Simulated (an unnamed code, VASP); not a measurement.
## One calculation of K3H, two programs

```
K H
1.0
    -2.73194    2.73194    6.87098
     2.73194   -2.73194    6.87098
     2.73194    2.73194   -6.87098
K H
3 1
Direct
  0.50000 0.50000 0.00000
  0.25000 0.75000 0.50000
  0.75000 0.25000 0.50000
  0.00000 0.00000 0.00000
```

Alike in both runs: functional PBE; k mesh 6 × 6 × 6; occupations gaussian, width 0.1 eV; no spin polarisation.

The unnamed code relaxed the structure, and its values are those at the end. VASP's run is a single point on that final structure, the one shown.

|  | VASP | unnamed code |
| --- | --- | --- |
| version | VASP 6.6.1 | unnamed code |
| potentials or method | VASP PAW PBE potentials, release 64 (K_sv, H) | scalar-relativistic, plane waves, PAW |
| plane-wave cutoff (eV) | 520 | 420 |
| valence electrons in the cell | 28 | 28 |

|  | VASP | unnamed code | unnamed code less VASP |
| --- | --- | --- | --- |
| gap on the k mesh at the Fermi level (eV) | none | none | - |
| pressure (GPa) | -0.1 | 0.0 | +0.02 |

A gap of «none» marks a metal or a gap that the smearing closes. With one functional, cell and mesh, what is left measures potentials, basis and numerics.

Time and hardware:

- unnamed code: 25 s of wall time on 1 thread of an Intel Xeon 6975P-C (Granite Rapids), started by `dft run input.yaml --threads 1 --pin off --max-ram 2560MiB --backend cpu --events-out ev --progress --plain --runs-dir out`.

Each time is that of a single run on a host shared with other jobs, which can slow it. The unnamed code's time covers its whole relaxation, of 11 steps. The unnamed code was a development build.
